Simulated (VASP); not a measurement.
Set up this calculation in VASP 6.6.1, as the native input.

* Task: relaxation of the atoms
* Functional: LDA
* Potentials or basis: VASP PAW LDA potentials, release 64 (Cs_sv, Sr_sv, F)
* Cutoff: 520 eV
* k mesh: 3 × 3 × 3
* Occupations: gaussian, width 0.01 eV
* Spin: no spin polarisation
* Dipole correction: no
* Further INCAR settings: ALGO = Normal; EDIFF = 1e-07; IBRION = 2; EDIFFG = -0.01; NSW = 80

The structure of CsSrF3 lies in POSCAR:

```
CsSrF3
1.0
    4.7632470000      0.0000000000      0.0000000000
    0.0000000000      4.7632470000      0.0000000000
    0.0000000000      0.0000000000      4.7632470000
Cs Sr F
1 1 3
Direct
    0.0000000000      0.0000000000      0.0000000000
    0.5000000000      0.5000000000      0.5000000000
    0.0000000000      0.5000000000      0.5000000000
    0.5000000000      0.0000000000      0.5000000000
    0.5000000000      0.5000000000      0.0000000000
```

The input as run:

INCAR

```
SYSTEM = CsSrF3
PREC = Accurate
ENCUT = 520
EDIFF = 1E-7
ISMEAR = 0
SIGMA = 0.01
LREAL = .FALSE.
LASPH = .TRUE.
NELM = 120
ALGO = Normal
ISIF = 2
LWAVE = .FALSE.
LCHARG = .FALSE.
IBRION = 2
NSW = 80
EDIFFG = -0.01
GGA_COMPAT = .FALSE.
NELMIN = 4
```

KPOINTS

```
regular mesh
0
G
  3 3 3
  0 0 0
```

Potentials or basis: VASP PAW LDA potentials, release 64 (Cs_sv, Sr_sv, F).

The run is started by

```console
$ cat potpaw_LDA.64/Cs_sv/POTCAR potpaw_LDA.64/Sr_sv/POTCAR potpaw_LDA.64/F/POTCAR > POTCAR
$ mpirun -np 1 vasp_std > vasp.out
```

Results of the run:

The pressure after relaxing is -3.0 GPa and the band gap on the k mesh is 6.03 eV.

Caveat: the k points lie up to 0.44 Å⁻¹ apart; the relaxation stopped at its first step, so nothing moved; spin-orbit coupling is left out, which moves the levels of the heavy elements.

It took 9.4 s on 1 thread of Intel Xeon 8481C, with other jobs on the host, peak memory 0.17 GiB.
